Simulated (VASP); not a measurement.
# SnS2 in VASP: a series of runs, part 2 of 2

VASP 6.6.1. The steps go on from the part before.

## Step 3: Single point, PBE+D3(BJ)

Contents of INCAR:

```
SYSTEM = SnS2
PREC = Accurate
ENCUT = 400
EDIFF = 1E-6
ISMEAR = 0
SIGMA = 0.02
LREAL = .FALSE.
LASPH = .TRUE.
NELM = 120
ALGO = Normal
ISIF = 2
LWAVE = .FALSE.
LCHARG = .TRUE.
LDIPOL = .TRUE.
IDIPOL = 3
DIPOL = 0.5 0.5 0.500
GGA = PE
IVDW = 12
LELF = .TRUE.
LVHAR = .TRUE.
LVACPOTAV = .TRUE.
NBANDS = 20
GGA_COMPAT = .FALSE.
NELMDL = -8
```

Contents of KPOINTS:

```
Automatic mesh
0
G
  9 9 1
  0 0 0
```

Contents of POSCAR:

```
SnS2
1.0
    3.4450000000      0.0000000000      0.0000000000
   -1.7225000000      2.9834575160      0.0000000000
    0.0000000000      0.0000000000     31.9155374534
S Sn
2 1
Direct
    0.0000000000      0.0000000000      0.4510883440
    0.6666666667      0.3333333333      0.5489403700
    0.3333333333      0.6666666667      0.5000147224
```

Potentials or basis: VASP PAW PBE potentials, release 64 (S, Sn_d).

Launch:

```sh
$ cat potpaw_PBE.64/S/POTCAR potpaw_PBE.64/Sn_d/POTCAR > POTCAR
$ mpirun -np 1 vasp_std > vasp.out
```

OUTCAR:

```text
SYSTEM = SnS2
   PREC = Accurate
   ENCUT = 400
   EDIFF = 1E-6
   ISMEAR = 0
   LREAL = .FALSE.
   LASPH = .TRUE.
   NELM = 120
   ISIF = 2
   GGA = PE
   IVDW = 12
   NELMDL = -8
 IVDW          = 12

 ion  position               nearest neighbor table
   1  0.000  0.000  0.451-   3 2.53   3 2.53   3 2.53
   2  0.667  0.333  0.549-   3 2.53   3 2.53   3 2.53
   3  0.333  0.667  0.500-   2 2.53   2 2.53   2 2.53   1 2.53   1 2.53   1 2.53

  LATTYP: Found a hexagonal cell.
 ALAT       =     3.4450000000
 C/A-ratio  =     9.2643069531

  Lattice vectors:

 A1 = (   3.4450000000,   0.0000000000,   0.0000000000)
 A2 = (  -1.7225000000,   2.9834575160,   0.0000000000)
 A3 = (   0.0000000000,   0.0000000000,  31.9155374534)

Analysis of symmetry for initial positions (statically):
=====================================================================
 Subroutine PRICEL returns:
 Original cell was already a primitive cell.

 Routine SETGRP: Setting up the symmetry group for a
 hexagonal supercell.

 Subroutine GETGRP returns: Found 12 space group operations
 (whereof  6 operations were pure point group operations)
 out of a pool of 24 trial point group operations.

The static configuration has the point symmetry C_3v.
 The point group associated with its full space group is D_3d.

Analysis of symmetry for dynamics (positions and initial velocities):
=====================================================================
 Subroutine PRICEL returns:
 Original cell was already a primitive cell.

 Routine SETGRP: Setting up the symmetry group for a
 hexagonal supercell.

 Subroutine GETGRP returns: Found 12 space group operations
 (whereof  6 operations were pure point group operations)
 out of a pool of 24 trial point group operations.

The dynamic configuration has the point symmetry C_3v.
 The point group associated with its full space group is D_3d.

 Subroutine INISYM returns: Found 12 space group operations
 (whereof  6 operations are pure point group operations),
 and found     1 'primitive' translations

----------------------------------------------------------------------------------------

                                     Primitive cell

  volume of cell :     328.0282

  direct lattice vectors                    reciprocal lattice vectors
     3.445000000  0.000000000  0.000000000     0.290275762  0.167590789  0.000000000
    -1.722500000  2.983457516  0.000000000     0.000000000  0.335181579  0.000000000
     0.000000000  0.000000000 31.915537453     0.000000000  0.000000000  0.031332701

  length of vectors
     3.445000000  3.445000000 31.915537453     0.335181579  0.335181579  0.031332701

  position of ions in fractional coordinates (direct lattice)
     0.000000000  0.000000000  0.451088344
     0.666666667  0.333333333  0.548940370
     0.333333333  0.666666667  0.500014722

  ion indices of the primitive-cell ions
   primitive index   ion index
                 1           1
                 2           2
                 3           3

----------------------------------------------------------------------------------------

[... 31 lines left out ...]
  0.111111  0.111111  0.000000      6.000000
  0.222222  0.111111  0.000000     12.000000
  0.333333  0.111111  0.000000     12.000000
  0.444444  0.111111  0.000000      6.000000
  0.222222  0.222222  0.000000      6.000000
  0.333333  0.222222  0.000000     12.000000
  0.333333  0.333333  0.000000      2.000000
   k-points           NKPTS =     12   k-points in BZ     NKDIM =     12   number of bands    NBANDS=     20
   number of dos      NEDOS =    301   number of ions     NIONS =      3
   total plane-waves  NPLWV = 120960
   dimension x,y,z NGX =    24 NGY =   24 NGZ =  210
   dimension x,y,z NGXF=    48 NGYF=   48 NGZF=  420
   ions per type =               2   1
   NGX,Y,Z   is equivalent  to a cutoff of  11.58, 11.58, 10.94 a.u.
   NGXF,Y,Z  is equivalent  to a cutoff of  23.16, 23.16, 21.88 a.u.
 SYSTEM =  SnS2
   PREC   = accura    normal or accurate (medium, high low for compatibility)
   ISTART =      0    job   : 0-new  1-cont  2-samecut
   ICHARG =      2    charge: 1-file 2-atom 10-const
   ISPIN  =      1    spin polarized calculation?
   LNONCOLLINEAR =      F non collinear calculations
   LSORBIT =      F    spin-orbit coupling
   LASPH  =      T    aspherical Exc in radial PAW
   ENCUT  =  400.0 eV  29.40 Ry    5.42 a.u.   5.62  5.62 52.05*2*pi/ulx,y,z
   NELM   =    120;   NELMIN=  2; NELMDL= -8     # of ELM steps
   EDIFF  = 0.1E-05   stopping-criterion for ELM
   LREAL  =      F    real-space projection
   EDIFFG = 0.1E-04   stopping-criterion for IOM
   NSW    =      0    number of steps for IOM
   IBRION =     -1    ionic relax: 0-MD 1-quasi-New 2-CG
   NFREE  =      0    steps in history (QN), initial steepest desc. (CG)
   ISIF   =      2    stress and relaxation
   ISYM   =      2    0-nonsym 1-usesym 2-fastsym
   POTIM  = 0.5000    time-step for ionic-motion
   TEBEG  =    0.0;   TEEND  =   0.0 temperature during run
   PSTRESS=    0.0 pullay stress
   NELECT =      26.0000    total number of electrons
   NUPDOWN=      -1.0000    fix difference up-down
   EMIN   =  10.00;   EMAX   =-10.00  energy-range for DOS
   EFERMI =   0.00;   METHOD = LEGACY
   ISMEAR =     0;   SIGMA  =   0.02  broadening in eV -4-tet -1-fermi 0-gaus
   EFERMI_NEDOS =   21; number of points for ismear=-14 and -15
   IALGO  =     38    algorithm
   IMIX   =      4    mixing-type and parameters
     AMIX     =   0.40;   BMIX     =  1.00
     AMIX_MAG =   1.60;   BMIX_MAG =  1.00
  volume/ion in A,a.u.               =     109.34       737.88
  Fermi-wavevector in a.u.,A,eV,Ry     =   0.703227  1.328906  6.728465  0.494528
  Thomas-Fermi vector in A             =   1.788141
   LORBIT       =      0    0 simple, 1 ext, 2 COOP (PROOUT), +10 PAW based schemes
   GGA     = PE    functional components
   LHFCALC =     F    Hartree Fock is set to
   AEXX    =    0.0000 exact exchange contribution
   IVDW    =    12    specifies the selected vdW correction
   LEPSILON=     F    determine dielectric tensor
   LRPA    =     F    only Hartree local field effects (RPA)
 non-spin polarized calculation
 Gauss-broadening in eV      SIGMA  =   0.02
  energy-cutoff  :      400.00
  volume of cell :      328.03
 maximum number of plane-waves:      6015
 NGX is ok and might be reduce to    24
   NGX = 11   NGY = 11   NGZ =105

 dipolmoment           0.000000      0.000000     -0.000000 electrons x Angstroem

 number of electron      26.0000002 magnetization

 dipolmoment           0.000000      0.000000      0.000159 electrons x Angstroem

 Free energy of the ion-electron system (eV)
  ---------------------------------------------------
  ext. energy  EPLUGINS =         0.00000000
  ---------------------------------------------------
  free energy    TOTEN  =       -12.84908977 eV

  energy without entropy =      -12.84908977  energy(sigma->0) =      -12.84908977

 E-fermi :  -3.7001     XC(G=0):  -2.2412

 val. band max:       -3.8313525584   @ k =   0.1111   0.0000   0.0000
 cond. band min:      -2.4580872088   @ k =   0.4444   0.0000   0.0000
 fundamental gap:      1.3732653496
 Fermi energy:        -3.7001475404

 k-point     1 :       0.0000    0.0000    0.0000
  band No.  band energies     occupation
      1     -25.0482      2.00000
      2     -25.0482      2.00000
      3     -24.9618      2.00000
      4     -24.9191      2.00000
      5     -24.9191      2.00000
      6     -18.3058      2.00000
[... 265 lines left out ...]
     19       5.6999      0.00000
     20       5.7015      0.00000

------------------------ aborting loop because EDIFF is reached ----------------------------------------

 vacuum level on the upper side and lower side of the slab       (xc-potential included)        -0.137        -0.139

 Edisp (eV)   -0.78037

 E8    (eV) :    -0.3419

  FORCE on cell =-STRESS in cart. coord.  units (eV):
  Direction    XX          YY          ZZ          XY          YZ          ZX
  --------------------------------------------------------------------------------------
  -------------------------------------------------------------------------------------
  Total       4.57065     4.57065    -0.17456    -0.00000     0.00000    -0.00000
  in kB      22.32426    22.32426    -0.85262    -0.00000     0.00000    -0.00000
  external pressure =       14.60 kB  Pullay stress =        0.00 kB

 VOLUME and BASIS-vectors are now :
 -----------------------------------------------------------------------------
  energy-cutoff  :      400.00
  volume of cell :      328.03
      direct lattice vectors                 reciprocal lattice vectors
     3.445000000  0.000000000  0.000000000     0.290275762  0.167590789  0.000000000
    -1.722500000  2.983457516  0.000000000     0.000000000  0.335181579  0.000000000
     0.000000000  0.000000000 31.915537453     0.000000000  0.000000000  0.031332701

 POSITION                                       TOTAL-FORCE (eV/Angst)
 -----------------------------------------------------------------------------------
      0.00000      0.00000     14.39673         0.000000      0.000000      0.047021
      1.72250      0.99449     17.51973        -0.000000     -0.000000     -0.047021
     -0.00000      1.98897     15.95824         0.000000      0.000000     -0.000000
 -----------------------------------------------------------------------------------
    total drift:                               -0.000000      0.000000      0.022903

  FREE ENERGIE OF THE ION-ELECTRON SYSTEM (eV)
  ---------------------------------------------------
  free  energy   TOTEN  =       -13.6294633547 eV

  energy  without entropy=      -13.6294633547  energy(sigma->0) =      -13.62946335

 vacuum level on the upper side and lower side of the slab         2.283         2.281
```

It took 1.9 min on 1 thread of AMD EPYC 9R45 (Zen 5), shared host; peak memory 0.31 GiB.

What came out:

```yaml
Free_energy: -13.6295 eV
Largest_force: 0.047 eV/Å
Band_gap_on_the_k_mesh: 1.37 eV, indirect (least direct gap 1.86 eV)
Dispersion_energy_per_atom: -0.260 eV
Ionisation_potential_of_the_upper_face: 6.11 eV
```

Forces in eV/Å, atoms in the order of the input:
```
S    0.000  0.000  0.047
S    0.000  0.000 -0.047
Sn   0.000  0.000  0.000
```

Levels at points of the mesh, in eV from the valence-band top:
```
           k point  band 11  band 12  band 13  band 14  band 15  band 16
(0.00, 0.00, 0.00)    -0.40     0.00     0.00     2.83     4.30     5.75
```

Caveat: spin-orbit coupling is left out, which moves the levels of the heavy elements.

## Step 4: Single point, PBE+D3(BJ)

This run uses another cell than the first one, of 114.03 Å³/atom, 1.043 times its volume.

Contents of INCAR:

```
PREC = Accurate
ENCUT = 400
EDIFF = 1E-6
ISMEAR = 0
SIGMA = 0.02
LREAL = False
LASPH = True
NELM = 120
ALGO = Normal
ISIF = 2
LWAVE = False
LCHARG = False
LDIPOL = True
IDIPOL = 3
DIPOL = 0.5 0.5 0.500
GGA = PE
IVDW = 12
NBANDS = 20
GGA_COMPAT = False
NELMDL = -8
```

Contents of KPOINTS:

```
regular mesh
0
Gamma
  9 9 1
```

Contents of POSCAR:

```
SnS2
1.0
    3.5180000000      0.0000000000      0.0000000000
   -1.7590000000      3.0466773705      0.0000000000
    0.0000000000      0.0000000000     31.9155374534
S Sn
2 1
Direct
    0.0000000000      0.0000000000      0.4571355553
    0.6666666667      0.3333333333      0.5428931586
    0.3333333333      0.6666666667      0.5000146772
```

Launch:

```sh
$ cat potpaw_PBE.64/S/POTCAR potpaw_PBE.64/Sn_d/POTCAR > POTCAR
$ mpirun -np 1 vasp_std > vasp.out
```

Run time: 95 s. Hardware: 1 thread of AMD EPYC 9R45 (Zen 5), shared host; peak memory 0.31 GiB.

Results (log left out):

| Quantity | Value |
| --- | --- |
| Free energy | -13.4201 eV |
| Largest force | 2.313 eV/Å |
| Band gap on the k mesh | 2.08 eV, indirect (least direct gap 2.30 eV) |
| Dispersion energy per atom | -0.259 eV |

Forces in eV/Å, atoms in the order of the input:
```
S    0.000  0.000 -2.313
S    0.000  0.000  2.313
Sn   0.000  0.000  0.000
```

Levels at points of the mesh, in eV from the valence-band top:
```csv
k point,band 10,band 11,band 12,band 13,band 14,band 15,band 16,band 17
"(0.00, 0.00, 0.00)",-0.64,-0.64,-0.13,-0.13,3.43,4.03,5.74,5.74
```

Caveat: spin-orbit coupling is left out, which moves the levels of the heavy elements.

## Step 5: Single point, PBE+D3(BJ)

This run uses another cell than the first one, of 114.03 Å³/atom, 1.043 times its volume.

INCAR is that of step 4.

KPOINTS is that of step 4.

Contents of POSCAR:

```
SnS2
1.0
    3.5180000000      0.0000000000      0.0000000000
   -1.7590000000      3.0466773705      0.0000000000
    0.0000000000      0.0000000000     31.9155374534
S Sn
2 1
Direct
    0.0000000000      0.0000000000      0.4547229373
    0.6666666667      0.3333333333      0.5453057766
    0.3333333333      0.6666666667      0.5000146952
```

Potentials or basis: VASP PAW PBE potentials, release 64 (S, Sn_d).

Launch:

```sh
$ cat potpaw_PBE.64/S/POTCAR potpaw_PBE.64/Sn_d/POTCAR > POTCAR
$ mpirun -np 1 vasp_std > vasp.out
```

OUTCAR:

```text
PREC = Accurate
   ENCUT = 400
   EDIFF = 1E-6
   ISMEAR = 0
   LREAL = False
   LASPH = True
   NELM = 120
   ISIF = 2
   GGA = PE
   IVDW = 12
   NELMDL = -8
 IVDW          = 12

 ion  position               nearest neighbor table
   1  0.000  0.000  0.455-   3 2.49   3 2.49   3 2.49
   2  0.667  0.333  0.545-   3 2.49   3 2.49   3 2.49
   3  0.333  0.667  0.500-   2 2.49   2 2.49   2 2.49   1 2.49   1 2.49   1 2.49

  LATTYP: Found a hexagonal cell.
 ALAT       =     3.5180000000
 C/A-ratio  =     9.0720686337

  Lattice vectors:

 A1 = (   3.5180000000,   0.0000000000,   0.0000000000)
 A2 = (  -1.7590000000,   3.0466773705,   0.0000000000)
 A3 = (   0.0000000000,   0.0000000000,  31.9155374534)

Analysis of symmetry for initial positions (statically):
=====================================================================
 Subroutine PRICEL returns:
 Original cell was already a primitive cell.

 Routine SETGRP: Setting up the symmetry group for a
 hexagonal supercell.

 Subroutine GETGRP returns: Found 12 space group operations
 (whereof  6 operations were pure point group operations)
 out of a pool of 24 trial point group operations.

The static configuration has the point symmetry C_3v.
[... 162 lines left out ...]
 Fermi energy:        -4.2576614708

 k-point     1 :       0.0000    0.0000    0.0000
  band No.  band energies     occupation
      1     -25.2541      2.00000
      2     -25.2541      2.00000
      3     -25.1832      2.00000
      4     -25.1445      2.00000
      5     -25.1445      2.00000
      6     -18.6622      2.00000
[... 265 lines left out ...]
     19       5.0618      0.00000
     20       5.0626      0.00000

------------------------ aborting loop because EDIFF is reached ----------------------------------------

 vacuum level on the upper side and lower side of the slab       (xc-potential included)        -0.011        -0.013

 Edisp (eV)   -0.76542

 E8    (eV) :    -0.3356

  FORCE on cell =-STRESS in cart. coord.  units (eV):
  Direction    XX          YY          ZZ          XY          YZ          ZX
  --------------------------------------------------------------------------------------
  -------------------------------------------------------------------------------------
  Total       4.45536     4.45536     3.36187     0.00000     0.00000     0.00000
  in kB      20.86743    20.86743    15.74587     0.00000     0.00000     0.00000
  external pressure =       19.16 kB  Pullay stress =        0.00 kB

 VOLUME and BASIS-vectors are now :
 -----------------------------------------------------------------------------
  energy-cutoff  :      400.00
  volume of cell :      342.08
      direct lattice vectors                 reciprocal lattice vectors
     3.518000000  0.000000000  0.000000000     0.284252416  0.164113209  0.000000000
    -1.759000000  3.046677370  0.000000000     0.000000000  0.328226418  0.000000000
     0.000000000  0.000000000 31.915537453     0.000000000  0.000000000  0.031332701

 POSITION                                       TOTAL-FORCE (eV/Angst)
 -----------------------------------------------------------------------------------
      0.00000      0.00000     14.51273         0.000000     -0.000000     -1.172702
      1.75900      1.01556     17.40373        -0.000000      0.000000      1.172702
     -0.00000      2.03112     15.95824         0.000000      0.000000      0.000000
 -----------------------------------------------------------------------------------
    total drift:                               -0.000000      0.000000      0.021567

  FREE ENERGIE OF THE ION-ELECTRON SYSTEM (eV)
  ---------------------------------------------------
  free  energy   TOTEN  =       -13.6872495285 eV

  energy  without entropy=      -13.6872495285  energy(sigma->0) =      -13.68724953

 vacuum level on the upper side and lower side of the slab         2.202         2.200
```

Run time: 92 s. Hardware: 1 thread of AMD EPYC 9R45 (Zen 5), shared host; peak memory 0.31 GiB.

What came out:

* Free energy: -13.6872 eV
* Largest force: 1.173 eV/Å
* Band gap on the k mesh: 1.82 eV, indirect (least direct gap 2.13 eV)
* Dispersion energy per atom: -0.255 eV

Forces on the atoms (eV/Å):
```
S    0.000  0.000 -1.173
S    0.000  0.000  1.173
Sn   0.000  0.000  0.000
```

Caveat: spin-orbit coupling is left out, which moves the levels of the heavy elements.

## Step 6: Single point, PBE+D3(BJ)

This run uses another cell than the first one, of 114.03 Å³/atom, 1.043 times its volume.

Contents of INCAR:

```
SYSTEM = SnS2
ALGO = Normal
DIPOL = 0.5 0.5 0.500
EDIFF = 1E-6
ENCUT = 400
GGA = PE
GGA_COMPAT = .FALSE.
IDIPOL = 3
ISIF = 2
ISMEAR = 0
IVDW = 12
LASPH = .TRUE.
LCHARG = .FALSE.
LDIPOL = .TRUE.
LREAL = .FALSE.
LWAVE = .FALSE.
NBANDS = 20
NELM = 120
NELMDL = -8
PREC = Accurate
SIGMA = 0.02
```

Contents of KPOINTS:

```
k-points
0
G
  9 9 1
  0 0 0
```

Contents of POSCAR:

```
SnS2
1.0
    3.5180000000      0.0000000000      0.0000000000
   -1.7590000000      3.0466773705      0.0000000000
    0.0000000000      0.0000000000     31.9155374534
S Sn
2 1
Direct
    0.0000000000      0.0000000000      0.4523103193
    0.6666666667      0.3333333333      0.5477183946
    0.3333333333      0.6666666667      0.5000147132
```

Potentials or basis: VASP PAW PBE potentials, release 64 (S, Sn_d).

Launch:

```sh
$ cat potpaw_PBE.64/S/POTCAR potpaw_PBE.64/Sn_d/POTCAR > POTCAR
$ mpirun -np 1 vasp_std > vasp.out
```

Wall time 92 s (1 thread of AMD EPYC 9R45 (Zen 5), shared host); peak memory 0.31 GiB.

Results (log left out):

| Quantity | Value |
| --- | --- |
| Free energy | -13.7865 eV |
| Largest force | 0.136 eV/Å |
| Band gap on the k mesh | 1.54 eV, indirect (least direct gap 1.93 eV) |
| Dispersion energy per atom | -0.251 eV |

Forces in eV/Å, atoms in the order of the input:
```
S    0.000  0.000 -0.136
S    0.000  0.000  0.136
Sn   0.000  0.000  0.000
```

Levels at points of the mesh, in eV from the valence-band top:
```
           k point  band 10  band 11  band 12  band 13  band 14  band 15  band 16  band 17
(0.00, 0.00, 0.00)    -0.44    -0.44    -0.04    -0.04     2.82     4.14     5.73     5.73
```

Caveat: spin-orbit coupling is left out, which moves the levels of the heavy elements.
